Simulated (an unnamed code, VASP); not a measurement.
**CdHg in VASP and in the unnamed code**

Contents of INCAR:

```
PREC = Accurate ; ENCUT = 600
EDIFF = 1E-7 ; ISMEAR = 0
SIGMA = 0.1 ; LREAL = F
LASPH = T ; NELM = 100
ALGO = Normal ; ISIF = 3
LWAVE = F ; LCHARG = F
GGA = PE ; IBRION = 2
NSW = 100 ; EDIFFG = -0.005
```

KPOINTS

```
regular mesh
0
Gamma
  14 14 8
```

POSCAR

```
CdHg
1.0
    1.8649452348     -3.0287991125      0.0000000000
    1.8649452348      3.0287991125      0.0000000000
    0.0000000000      0.0000000000      6.0575982250
Cd Hg
1 1
Direct
    0.0000000000      0.0000000000      0.0000000000
    0.5000000000      0.5000000000      0.5000000000
```

Input for the unnamed code:

```yaml
crystal:
  lattice:
    - [1.8649452348, -3.0287991125, 0.0]
    - [1.8649452348, 3.0287991125, 0.0]
    - [0.0, 0.0, 6.057598225]
  atoms:
    - { symbol: Cd, position: [0.0, 0.0, 0.0] }
    - { symbol: Hg, position: [0.5, 0.5, 0.5] }
basis:
  ecutwfc: 420
kpoints:
  mp_grid: { grid: [14, 14, 8] }
hamiltonian:
  xc: pbe
scf:
  occupations: { method: gaussian, width: 0.1 }
output:
  forces: true
  stress: true
  eigenvalues: true
relax:
  adjacent_minimum: "off"
  f_tol: 0.005
  max_steps: 80
  cell: { stress_tol: 0.05 }
```

Alike in both runs: task relaxation of cell and atoms; functional PBE; k mesh 14 × 14 × 8; occupations gaussian, width 0.1 eV; no spin polarisation.

```csv
,VASP,unnamed code
version,VASP 6.6.1,unnamed code
potentials or method,"VASP PAW PBE potentials, release 64 (Cd, Hg), cutoff 600 eV","scalar-relativistic, plane waves, PAW"
valence electrons in the cell,24,40
```

|  | VASP | unnamed code | unnamed code less VASP |
| --- | --- | --- | --- |
| gap on the k mesh at the Fermi level, each at its own relaxed structure (eV) | none | none | - |
| relaxed volume (Å³/atom) | 25.09 | 24.67 | -0.420 |
| relaxed cell length with the largest relative difference (Å) | 5.382 | 5.792 | +0.4109 |

A gap of «none» marks a metal or a gap that the smearing closes. One of these differences is far larger than is usual between the two programs; its cause wasn't traced. VASP's potentials hold 24 valence electrons a cell and the unnamed code's 40, so a difference there can come from the potentials and not from the codes.

Neither program's run includes spin-orbit coupling. Noted on VASP's run: the volume moved by over 15 %.

Run times:

- unnamed code: 209 s of wall time on 1 thread of an Intel Xeon 6975P-C (Granite Rapids), started by `dft run input.yaml --threads 1 --pin off --max-ram 3072MiB --backend cpu --events-out ev --progress --plain --runs-dir out`.

Each run was timed once on a shared host, so it is rough. The unnamed code's time covers its whole relaxation, of 21 steps. The unnamed code was a development build.
